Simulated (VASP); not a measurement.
# CaSiH6 (Amm2) in VASP: relaxation of cell and atoms with r2SCAN+rVV10

Aim: the relaxation of cell and atoms of CaSiH6 with r2SCAN+rVV10.

Program: VASP 6.6.1. These are calculated values, not measurements. Logs are shortened: lines on timing, memory, paths and dates and some standing lists are left out, and cuts for length are marked.

## 1. The cell of the first run

It takes space group Amm2 (No. 38, orthorhombic). The conventional cell has a = 3.136 Å, b = 5.565 Å, c = 7.118 Å, α = 90.00°, β = 90.00°, γ = 90.00°. Ca (site symmetry mm2) has 12 H at 2.09 to 2.79 Å within 2.8 Å. Within 2.1 Å of Si (site symmetry mm2) lie 8 H at 1.59 to 1.99 Å. H (site symmetry m) has 1 Si at 1.59 Å and 9 H at 1.93 to 2.43 Å and 2 Ca at 2.31 Å within 2.5 Å. H (site symmetry mm2) has 2 Ca at 2.09 Å and 10 H at 2.16 to 2.50 Å and 3 Si at 2.84 to 2.97 Å within 3.0 Å. H (site symmetry m) has 2 Si at 1.99 Å and 9 H at 1.99 to 2.56 Å and 2 Ca at 2.31 Å within 2.6 Å. H (site symmetry mm2) has 2 Si at 1.87 Å and 10 H at 1.93 to 2.56 Å within 2.6 Å.

## 2. Relaxation of cell and atoms, r2SCAN+rVV10

The input, POSCAR:

```
CaSiH6
1.0
    3.1362775178      0.0000000000      0.0000000000
    0.0000000000      2.7826432208      3.5590126048
    0.0000000000     -2.7826432208      3.5590126048
Ca Si H
1 1 6
Direct
    0.5000000000      0.5740795801      0.5740795801
    0.0000000000      0.9634214073      0.9634214073
    0.0000000000      0.9193623653      0.3229326617
    0.0000000000      0.3229326617      0.9193623653
    0.0000000000      0.3803000370      0.3803000370
    0.5000000000      0.6846133419      0.0480936144
    0.5000000000      0.0480936144      0.6846133419
    0.5000000000      0.1071979923      0.1071979923
```

The input, INCAR.step1:

```
ALGO     = Normal         # electronic algorithm
EDIFF    = 1E-4           # SCF threshold, eV
ENCUT    = 600            # plane-wave cutoff, eV
GGA      = PE             # functional
ISMEAR   = -1             # smearing method
LASPH    = T              # aspherical terms in the spheres
LCHARG   = F              # write CHGCAR
LREAL    = F              # projectors in reciprocal space
LWAVE    = T              # write WAVECAR
NELM     = 80             # most SCF steps
PREC     = Accurate       # precision mode
SIGMA    = 0.03           # smearing width, eV
```

The input, INCAR.step2:

```
ALGO     = Normal         # electronic algorithm
BPARAM   = 11.95        
CPARAM   = 0.0093       
EDIFF    = 1E-6           # SCF threshold, eV
EDIFFG   = -0.01          # ionic threshold
ENCUT    = 600            # plane-wave cutoff, eV
IBRION   = 2              # ionic algorithm
ISIF     = 3              # what is computed and relaxed
ISMEAR   = -1             # smearing method
ISTART   = 1            
IVDW_NL  = 2            
LASPH    = T              # aspherical terms in the spheres
LCHARG   = F              # write CHGCAR
LMIXTAU  = T            
LREAL    = F              # projectors in reciprocal space
LUSE_VDW = T            
LWAVE    = F              # write WAVECAR
METAGGA  = R2SCAN         # meta-GGA
NELM     = 80             # most SCF steps
NSW      = 100            # ionic steps
PREC     = Accurate       # precision mode
SIGMA    = 0.03           # smearing width, eV
```

The input, KPOINTS:

```
k-points
0
Gamma
  8 6 6
```

Potentials or basis: VASP PAW PBE potentials, release 64 (Ca_sv, Si, H).

The run is started by

```bash
$ cat potpaw_PBE.64/Ca_sv/POTCAR potpaw_PBE.64/Si/POTCAR potpaw_PBE.64/H/POTCAR > POTCAR
$ cp INCAR.step1 INCAR
$ mpirun -np 1 vasp_std > vasp.out
$ cp INCAR.step2 INCAR
$ mpirun -np 1 vasp_std > vasp.out
```

OUTCAR:

```text
BPARAM = 11.95
   EDIFF = 1E-6
   EDIFFG = -0.01
   ENCUT = 600
   IBRION = 2
   ISIF = 3
   ISMEAR = -1
   ISTART = 1
   IVDW_NL = 2
   LASPH = T
   LREAL = F
   METAGGA = R2SCAN
   NELM = 80
   NSW = 100
   PREC = Accurate

 ion  position               nearest neighbor table
   1  0.500  0.574  0.574-
   2  0.000  0.963  0.963-   3 1.59   4 1.59   8 1.87   8 1.87   6 1.99   6 1.99   7 1.99   7 1.99

   3  0.000  0.919  0.323-   2 1.59
   4  0.000  0.323  0.919-   2 1.59
   5  0.000  0.380  0.380-
   6  0.500  0.685  0.048-   2 1.99   2 1.99
   7  0.500  0.048  0.685-   2 1.99   2 1.99
   8  0.500  0.107  0.107-   2 1.87   2 1.87

  LATTYP: Found a base centered orthorhombic cell.
 ALAT       =     5.5652864416
 B/A-ratio  =     1.2790042856
 C/A-ratio  =     0.5635428743

  Lattice vectors:

 A1 = (   0.0000000000,   2.7826432208,  -3.5590126048)
 A2 = (   0.0000000000,   2.7826432208,   3.5590126048)
 A3 = (   3.1362775178,   0.0000000000,   0.0000000000)

Analysis of symmetry for initial positions (statically):
=====================================================================
 Subroutine PRICEL returns:
 Original cell was already a primitive cell.

 Routine SETGRP: Setting up the symmetry group for a
 base centered orthorhombic supercell.

 Subroutine GETGRP returns: Found  4 space group operations
 (whereof  4 operations were pure point group operations)
 out of a pool of  8 trial point group operations.

The static configuration has the point symmetry C_2v.

Analysis of symmetry for dynamics (positions and initial velocities):
=====================================================================
 Subroutine PRICEL returns:
 Original cell was already a primitive cell.

 Routine SETGRP: Setting up the symmetry group for a
 base centered orthorhombic supercell.

 Subroutine GETGRP returns: Found  4 space group operations
 (whereof  4 operations were pure point group operations)
 out of a pool of  8 trial point group operations.

The dynamic configuration has the point symmetry C_2v.

 Subroutine INISYM returns: Found  4 space group operations
 (whereof  4 operations are pure point group operations),
 and found     1 'primitive' translations

----------------------------------------------------------------------------------------

                                     Primitive cell

  volume of cell :      62.1200

  direct lattice vectors                    reciprocal lattice vectors
     3.136277518  0.000000000  0.000000000     0.318849335  0.000000000  0.000000000
     0.000000000  2.782643221  3.559012605     0.000000000  0.179685271  0.140488404
     0.000000000 -2.782643221  3.559012605     0.000000000 -0.179685271  0.140488404

  length of vectors
     3.136277518  4.517706721  4.517706721     0.318849335  0.228087238  0.228087238

  position of ions in fractional coordinates (direct lattice)
     0.500000000  0.574079580  0.574079580
     0.000000000  0.963421407  0.963421407
     0.000000000  0.919362365  0.322932662
     0.000000000  0.322932662  0.919362365
     0.000000000  0.380300037  0.380300037
     0.500000000  0.684613342  0.048093614
     0.500000000  0.048093614  0.684613342
     0.500000000  0.107197992  0.107197992

  ion indices of the primitive-cell ions
   primitive index   ion index
                 1           1
                 2           2
                 3           3
                 4           4
                 5           5
                 6           6
                 7           7
                 8           8

----------------------------------------------------------------------------------------

 KPOINTS: k-points

Automatic generation of k-mesh.
 Grid dimensions read from file:
 generate k-points for:    8    6    6

 Generating k-lattice:

  Cartesian coordinates                     Fractional coordinates (reciprocal lattice)
     0.039856167  0.000000000  0.000000000     0.125000000  0.000000000  0.000000000
     0.000000000  0.029947545  0.023414734     0.000000000  0.166666667  0.000000000
     0.000000000 -0.029947545  0.023414734     0.000000000  0.000000000  0.166666667

  Length of vectors
     0.039856167  0.038014540  0.038014540

  Shift w.r.t. Gamma in fractional coordinates (k-lattice)
     0.000000000  0.000000000  0.000000000

 Subroutine IBZKPT returns following result:
 ===========================================

 Found     65 irreducible k-points:

 Following reciprocal coordinates:
            Coordinates               Weight
  0.000000  0.000000  0.000000      1.000000
  0.125000  0.000000  0.000000      2.000000
  0.250000  0.000000  0.000000      2.000000
  0.375000  0.000000  0.000000      2.000000
  0.500000  0.000000  0.000000      1.000000
  0.000000  0.166667  0.000000      4.000000
[... 16 lines left out ...]
  0.250000  0.166667  0.166667      4.000000
  0.375000  0.166667  0.166667      4.000000
 [... further k-points ...]
   k-points           NKPTS =     65   k-points in BZ     NKDIM =     65   number of bands    NBANDS=     15
   number of dos      NEDOS =    301   number of ions     NIONS =      8
   total plane-waves  NPLWV =  36288
   dimension x,y,z NGX =    28 NGY =   36 NGZ =   36
   dimension x,y,z NGXF=    56 NGYF=   72 NGZF=   72
   ions per type =               1   1   6
   NGX,Y,Z   is equivalent  to a cutoff of  14.84, 13.25, 13.25 a.u.
   NGXF,Y,Z  is equivalent  to a cutoff of  29.68, 26.50, 26.50 a.u.
 SYSTEM =  unknown system
   PREC   = accura    normal or accurate (medium, high low for compatibility)
   ISTART =      1    job   : 0-new  1-cont  2-samecut
   ICHARG =      0    charge: 1-file 2-atom 10-const
   ISPIN  =      1    spin polarized calculation?
   LNONCOLLINEAR =      F non collinear calculations
   LSORBIT =      F    spin-orbit coupling
   LASPH  =      T    aspherical Exc in radial PAW
   ENCUT  =  600.0 eV  44.10 Ry    6.64 a.u.   6.26  9.02  9.02*2*pi/ulx,y,z
   NELM   =     80;   NELMIN=  2; NELMDL=  0     # of ELM steps
   EDIFF  = 0.1E-05   stopping-criterion for ELM
   LREAL  =      F    real-space projection
   EDIFFG = -.1E-01   stopping-criterion for IOM
   NSW    =    100    number of steps for IOM
   IBRION =      2    ionic relax: 0-MD 1-quasi-New 2-CG
   NFREE  =      1    steps in history (QN), initial steepest desc. (CG)
   ISIF   =      3    stress and relaxation
   ISYM   =      2    0-nonsym 1-usesym 2-fastsym
   POTIM  = 0.5000    time-step for ionic-motion
   TEBEG  =    0.0;   TEEND  =   0.0 temperature during run
   PSTRESS=    0.0 pullay stress
   NELECT =      20.0000    total number of electrons
   NUPDOWN=      -1.0000    fix difference up-down
   EMIN   =  10.00;   EMAX   =-10.00  energy-range for DOS
   EFERMI =   0.00;   METHOD = LEGACY
   ISMEAR =    -1;   SIGMA  =   0.03  broadening in eV -4-tet -1-fermi 0-gaus
   EFERMI_NEDOS =   21; number of points for ismear=-14 and -15
   IALGO  =     38    algorithm
   IMIX   =      4    mixing-type and parameters
     AMIX     =   0.40;   BMIX     =  1.00
     AMIX_MAG =   1.60;   BMIX_MAG =  1.00
  volume/ion in A,a.u.               =       7.77        52.40
  Fermi-wavevector in a.u.,A,eV,Ry     =   1.122038  2.120345 17.129324  1.258970
  Thomas-Fermi vector in A             =   2.258696
   LORBIT       =      0    0 simple, 1 ext, 2 COOP (PROOUT), +10 PAW based schemes
   METAGGA = R2SCAN    functional components
   LHFCALC =     F    Hartree Fock is set to
   AEXX    =    0.0000 exact exchange contribution
   IVDW_NL    =     2    kernel type
   BPARAM     =11.9500
   IVDW    =     0    specifies the selected vdW correction
   LEPSILON=     F    determine dielectric tensor
   LRPA    =     F    only Hartree local field effects (RPA)
 conjugate gradient relaxation of ions
 non-spin polarized calculation
  energy-cutoff  :      600.00
  volume of cell :       62.12
 maximum number of plane-waves:      2092
 NGX is ok and might be reduce to    28

--------------------------------------- Ionic step        1  -------------------------------------------

 number of electron      20.0000001 magnetization

 Free energy of the ion-electron system (eV)
  ---------------------------------------------------
  ext. energy  EPLUGINS =         0.00000000
  ---------------------------------------------------
  free energy    TOTEN  =       -33.63252775 eV

  energy without entropy =      -33.62642447  energy(sigma->0) =      -33.62947611

------------------------ aborting loop because EDIFF is reached ----------------------------------------

  FORCE on cell =-STRESS in cart. coord.  units (eV):
  Direction    XX          YY          ZZ          XY          YZ          ZX
  --------------------------------------------------------------------------------------
  -------------------------------------------------------------------------------------
  Total       -0.4123428      0.7611090      0.5377176      0.0000000      0.0000000      0.0000000
  in kB      -10.6350001     19.6302525     13.8686212      0.0000000      0.0000000      0.0000000
  external PRESSURE =       7.6212912 kB  Pullay stress =       0.0000000 kB
[... 107 lines left out ...]
  FREE ENERGIE OF THE ION-ELECTRON SYSTEM (eV)
  ---------------------------------------------------
  free  energy   TOTEN  =       -33.6614884631 eV

  energy  without entropy=      -33.6554392402  energy(sigma->0) =      -33.65846385

[... ionic steps 4 to 14 ...]

--------------------------------------- Ionic step       15  -------------------------------------------

 number of electron      20.0000004 magnetization

------------------------ aborting loop because EDIFF is reached ----------------------------------------
[... 79 lines left out ...]
--------------------------------------- Ionic step       17  -------------------------------------------

 number of electron      20.0000003 magnetization

 Free energy of the ion-electron system (eV)
  ---------------------------------------------------
  ext. energy  EPLUGINS =         0.00000000
  ---------------------------------------------------
  free energy    TOTEN  =       -33.68925616 eV

  energy without entropy =      -33.68558865  energy(sigma->0) =      -33.68742241

 E-fermi :   2.4879     XC(G=0): -10.1793

 val. band max:        2.4434739021   @ k =   0.3750   0.5000   0.0000
 cond. band min:       2.5220140437   @ k =   0.1250  -0.3333   0.3333
 fundamental gap:      0.0785401416
 Fermi energy:         2.4878708116

 k-point     1 :       0.0000    0.0000    0.0000
  band No.  band energies     occupation
      1     -38.4642      2.00000
      2     -18.7345      2.00000
      3     -18.6096      2.00000
      4     -18.3515      2.00000
      5      -9.4111      2.00000
      6      -2.7044      2.00000
      7      -2.3302      2.00000
      8      -0.2744      2.00000
      9       0.1850      2.00000
     10       3.0748      0.00000
     11       5.8096      0.00000
     12       6.9421      0.00000
     13       7.2320      0.00000
     14       7.7962      0.00000
[... 401 lines left out ...]
      2     -19.0038      2.00000
      3     -18.6389      2.00000
      4     -18.5188      2.00000
      5      -7.0794      2.00000
      6      -3.5063      2.00000
      7      -2.1917      2.00000
      8      -0.4532      2.00000
      9       0.8084      2.00000
     10       1.5551      2.00000
     11       2.8016      0.00006
     12       6.8278      0.00000
     13       6.9233      0.00000
     14       8.2939      0.00000
     15       8.4470      0.00000

 [... further k-points ...]

------------------------ aborting loop because EDIFF is reached ----------------------------------------

  FORCE on cell =-STRESS in cart. coord.  units (eV):
  Direction    XX          YY          ZZ          XY          YZ          ZX
  --------------------------------------------------------------------------------------
  -------------------------------------------------------------------------------------
  Total        0.0304545      0.0291059      0.0041538      0.0000000      0.0000000      0.0000000
  in kB        0.7547642      0.7213422      0.1029461      0.0000000      0.0000000      0.0000000
  external PRESSURE =       0.5263508 kB  Pullay stress =       0.0000000 kB
[... 23 lines left out ...]
  FREE ENERGIE OF THE ION-ELECTRON SYSTEM (eV)
  ---------------------------------------------------
  free  energy   TOTEN  =       -33.6892561608 eV

  energy  without entropy=      -33.6855886535  energy(sigma->0) =      -33.68742241

 reached required accuracy - stopping structural energy minimisation
```

It took 23 min on 1 thread of AMD EPYC 9R45 (Zen 5), shared host; peak memory 0.38 GiB.

Results:

| Item | Value |
| --- | --- |
| Free energy | -33.6893 eV |
| Relaxed volume | 8.08 Å³/atom |
| Relaxed cell | a = 3.083 Å, b = 4.642 Å, c = 4.642 Å, α = 76.69°, β = 90.00°, γ = 90.00° |
| Space group after relaxing (to 0.1 Å) | Amm2 (No. 38) |
| Energy gained by relaxing | 7.1 meV/atom |
| Ionic steps | 17 |
| Pressure after relaxing | 0.1 GPa |
| Largest force after relaxing | 0.009 eV/Å |
| Band gap on the k mesh | zero (bands 10 and 11 overlap by 2.51 eV) |

Forces in eV/Å, atoms in the order of the input:
```
Ca   0.000  0.000  0.005
Si   0.000  0.000 -0.009
H    0.000 -0.007  0.001
H    0.000  0.007  0.001
H    0.000  0.000 -0.001
H    0.000 -0.002  0.006
H    0.000  0.002  0.006
H    0.000  0.000 -0.009
```

The path:
| step | energy change (eV) | largest force (eV/Å) | pressure (GPa) | volume (Å³) |
| --- | --- | --- | --- | --- |
| 1 | 0.0000 | 0.5890 | 0.76 | 62.12 |
| 2 | -0.0232 | 0.1509 | 1.16 | 62.45 |
| 3 | -0.0290 | 0.2215 | 1.51 | 62.72 |
| 4 | -0.0455 | 0.1312 | 0.47 | 63.73 |
| 5 | -0.0503 | 0.0805 | -0.47 | 64.72 |
| 6 | -0.0503 | 0.0791 | -0.42 | 64.67 |
| 7 | -0.0530 | 0.0583 | -0.20 | 64.56 |
| 8 | -0.0551 | 0.0567 | 0.21 | 64.37 |
| 9 | -0.0551 | 0.0559 | 0.28 | 64.34 |
| 10 | -0.0560 | 0.0377 | 0.03 | 64.54 |
| 11 | -0.0561 | 0.0448 | -0.07 | 64.63 |
| 12 | -0.0564 | 0.0368 | 0.03 | 64.67 |
| 13 | -0.0564 | 0.0289 | 0.01 | 64.66 |
| 14 | -0.0566 | 0.0106 | -0.01 | 64.69 |
| 15 | -0.0566 | 0.0132 | -0.02 | 64.70 |
| 16 | -0.0567 | 0.0117 | 0.00 | 64.69 |
| 17 | -0.0567 | 0.0087 | 0.05 | 64.65 |

Final structure:
```
CELL_PARAMETERS angstrom
3.08294 0.00000 0.00000
0.00000 2.87979 3.64079
0.00000 -2.87979 3.64079
ATOMIC_POSITIONS crystal
Ca 0.50000 0.57747 0.57747
Si 0.00000 0.96961 0.96961
H 0.00000 0.90931 0.31480
H 0.00000 0.31480 0.90931
H 0.00000 0.38717 0.38717
H 0.50000 0.68923 0.04341
H 0.50000 0.04341 0.68923
H 0.50000 0.10901 0.10901
```

Caveat: the PAW data sets were made with another functional, which shifts forces and pressure a little.

The gap in the log of VASP goes by the Fermi energy; the results here count the filled bands.